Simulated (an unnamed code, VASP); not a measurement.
# Zr2N: VASP beside the unnamed code

POSCAR

```
Zr2N
1.0
    5.4116920015      0.0641810053     -0.0105989888
    0.0641810053      5.3685145407      0.0170933839
   -0.0064768525      0.0104454613      3.3323188630
Zr N
4 2
Direct
    0.3053222183      0.2989288023      0.0078890123
    0.7103364472      0.6874281378     -0.0024307968
    0.8029136314      0.2149180654      0.5113314201
    0.2067698786      0.7950469328      0.4891571630
    0.0011679288      0.0049348488     -0.0003489199
    0.5006021249      0.5102645533      0.5057727432
```

INCAR.step1

```
SYSTEM = Zr2N
PREC     = Accurate       ! precision mode
ENCUT    = 520            ! plane-wave cutoff, eV
ISMEAR   = 0              ! smearing method
SIGMA    = 0.1            ! smearing width, eV
LREAL    = .FALSE.        ! projectors in reciprocal space
LASPH    = .TRUE.         ! aspherical terms in the spheres
NELM     = 100            ! most SCF steps
NBANDS   = 38             ! bands
GGA      = PE             ! functional
ALGO     = Normal         ! electronic algorithm
EDIFF    = 1E-4           ! SCF threshold, eV
LWAVE    = .TRUE.         ! write WAVECAR
LCHARG   = .FALSE.        ! write CHGCAR
```

INCAR.step2

```
SYSTEM = Zr2N
PREC     = Accurate       ! precision mode
ENCUT    = 520            ! plane-wave cutoff, eV
EDIFF    = 1E-7           ! SCF threshold, eV
ISMEAR   = 0              ! smearing method
SIGMA    = 0.1            ! smearing width, eV
LREAL    = .FALSE.        ! projectors in reciprocal space
LASPH    = .TRUE.         ! aspherical terms in the spheres
NELM     = 100            ! most SCF steps
ALGO     = Normal         ! electronic algorithm
ISIF     = 2              ! what is computed and relaxed
LWAVE    = .FALSE.        ! write WAVECAR
LCHARG   = .FALSE.        ! write CHGCAR
METAGGA  = R2SCAN         ! meta-GGA
LMIXTAU  = .TRUE.       
NBANDS   = 38             ! bands
ISTART   = 1
```

KPOINTS

```
Automatic mesh
0
G
  2 2 4
  0 0 0
```

Input for the unnamed code:

```yaml
crystal:
  lattice:
    - [5.4116920015, 0.0641810053, -0.0105989888]
    - [0.0641810053, 5.3685145407, 0.0170933839]
    - [-0.0064768525, 0.0104454613, 3.332318863]
  atoms:
    - { symbol: Zr, position: [0.3053222183, 0.2989288023, 0.0078890123] }
    - { symbol: Zr, position: [0.7103364472, 0.6874281378, -0.0024307968] }
    - { symbol: Zr, position: [0.8029136314, 0.2149180654, 0.5113314201] }
    - { symbol: Zr, position: [0.2067698786, 0.7950469328, 0.489157163] }
    - { symbol: "N", position: [0.0011679288, 0.0049348488, -0.0003489199] }
    - { symbol: "N", position: [0.5006021249, 0.5102645533, 0.5057727432] }
basis:
  ecutwfc: 500
kpoints:
  mp_grid: { grid: [2, 2, 4] }
hamiltonian:
  xc: r2scan
scf:
  occupations: { method: gaussian, width: 0.1 }
output:
  forces: true
  stress: true
  eigenvalues: true
```

Change from the starting cell: kmesh displaced: [2, 2, 4] Gamma-centred.

Alike in both runs: task single point; functional r2SCAN; k mesh 2 × 2 × 4; occupations gaussian, width 0.1 eV; no spin polarisation.

```csv
,VASP,unnamed code
version,VASP 6.6.1,unnamed code
potentials or method,"VASP PAW PBE potentials, release 64 (Zr_sv, N), cutoff 520 eV","scalar-relativistic, plane waves, PAW"
valence electrons in the cell,58,58
```

|  | VASP | unnamed code | unnamed code less VASP |
| --- | --- | --- | --- |
| gap on the k mesh at the Fermi level (eV) | none | none | - |
| pressure (GPa) | 0.4 | 0.2 | -0.16 |
| traceless stress, the component that is largest in VASP (GPa) | -3.58 | -3.55 | +0.026 |
| rms of the force components (eV/Å) | 0.557 | 0.554 | -0.0035 |

VASP's potentials were made for PBE, not for r2SCAN. Atom by atom the forces differ by 0.004 eV/Å (rms over components). A gap of «none» marks a metal or a gap that the smearing closes.

The k mesh is coarse, so the values compare programs but aren't converged.

Time and hardware:

|  | VASP | unnamed code |
| --- | --- | --- |
| wall time | not given | 3.7 s |
| run on | 1 core | 1 thread |
| processor | Intel Xeon 8259CL | AMD EPYC 9R45 (Zen 5) |
| launch command | `mpirun -np 1 vasp_std > vasp.out` | `dft run input.yaml --threads 1 --pin off --max-ram 2560MiB --backend cpu --events-out ev --progress --plain --runs-dir out` |

Each time is that of a single run on a shared host, so it is rough. A run may also have computed things that aren't shown. The unnamed code was a development build.
